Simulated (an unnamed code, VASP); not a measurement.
# ZnSnN2: VASP beside the unnamed code

File POSCAR:

```
ZnSnN2
1.0
    1.5678503005      0.9051987929      5.1744074725
   -1.5678503005      0.9051987929      5.1744074725
    0.0000000000     -1.8103975862      5.1744074724
Zn Sn N
1 1 2
Direct
    1.0000000000      0.0000000000      0.0000000000
    0.5000000000      0.5000000000      0.5000000000
    0.2465738020      0.2465738020      0.2465738020
    0.7534261980      0.7534261980      0.7534261980
```

INCAR.step1

```
PREC = Accurate ; ENCUT = 520
ISMEAR = 0 ; SIGMA = 0.01
LREAL = F ; LASPH = T
NELM = 80 ; NBANDS = 26
GGA = PE ; ALGO = Normal
EDIFF = 1E-4 ; LWAVE = T
LCHARG = F
```

The input INCAR.step2:

```
PREC = Accurate ; ENCUT = 520
EDIFF = 1E-6 ; ISMEAR = 0
SIGMA = 0.01 ; LREAL = F
LASPH = T ; NELM = 80
ALGO = Normal ; ISIF = 2
LWAVE = F ; LCHARG = F
METAGGA = R2SCAN ; LMIXTAU = T
NBANDS = 26 ; ISTART = 1
```

The input KPOINTS:

```
Automatic mesh
0
Gamma
  10 10 10
```

Input for the unnamed code:

```yaml
crystal:
  lattice:
    - [1.5678503005, 0.9051987929, 5.1744074725]
    - [-1.5678503005, 0.9051987929, 5.1744074725]
    - [0.0, -1.8103975862, 5.1744074724]
  atoms:
    - { symbol: Zn, position: [1.0, 0.0, 0.0] }
    - { symbol: Sn, position: [0.5, 0.5, 0.5] }
    - { symbol: "N", position: [0.246573802, 0.246573802, 0.246573802] }
    - { symbol: "N", position: [0.753426198, 0.753426198, 0.753426198] }
kpoints:
  mp_grid: { grid: [10, 10, 10] }
  band_path:
    path:
      - [0.0, 0.0, 0.0]
      - [0.5, 0.5, 0.5]
      - [0.8123176938, 0.1876823062, 0.5]
      - [0.5, -0.1876823062, 0.1876823062]
      - [0.5, 0.0, 0.0]
      - [0.3438411531, -0.3438411531, 0.0]
      - [0.6561588469, 0.0, 0.3438411531]
      - [0.5, 0.0, 0.5]
      - [-0.023438, 0.1875, -0.210937]
      - [0.0, 0.5, 0.5]
    npoints: 1
hamiltonian:
  xc: r2scan
scf:
  occupations: { method: fixed }
  n_extra_bands: 5
output:
  forces: true
  stress: true
  eigenvalues: true
```

Change from the starting cell: epitaxial_xy strain -1.0%.

Alike in both runs: task single point; functional r2SCAN; k mesh 10 × 10 × 10; no spin polarisation.

|  | VASP | unnamed code |
| --- | --- | --- |
| version | VASP 6.6.1 | unnamed code |
| potentials or method | VASP PAW PBE potentials, release 64 (Zn, Sn_d, N) | plane waves, PAW |
| plane-wave cutoff (eV) | 520 | 500 |
| occupations | gaussian, width 0.01 eV | fixed |
| valence electrons in the cell | 36 | 36 |

|  | VASP | unnamed code | unnamed code less VASP |
| --- | --- | --- | --- |
| gap on the k mesh at the Fermi level (eV) | 1.39 | 1.36 | -0.032 |
| pressure (GPa) | 4.2 | 3.3 | -0.91 |
| traceless stress, the component that is largest in VASP (GPa) | -3.36 | -3.32 | +0.042 |
| rms of the force components (eV/Å) | 0.008 | 0.001 | -0.0068 |

VASP's potentials were made for PBE, not for r2SCAN. Atom by atom the forces differ by 0.007 eV/Å (rms over components).

Time and hardware:

|  | VASP | unnamed code |
| --- | --- | --- |
| wall time | not given | 2.5 s |
| run on | 1 core | 4 threads |
| processor | Intel Xeon 6975P-C (Granite Rapids) | Intel Xeon 6975P-C (Granite Rapids) |
| launch command | `mpirun -np 1 vasp_std > vasp.out` | `dft run input.yaml --threads 4 --pin off --max-ram 4608MiB --backend cpu --events-out ev --progress --plain --runs-dir out` |

Each run was timed once on a shared host, so it is rough. A time includes anything else that the run computed. The unnamed code was a development build.
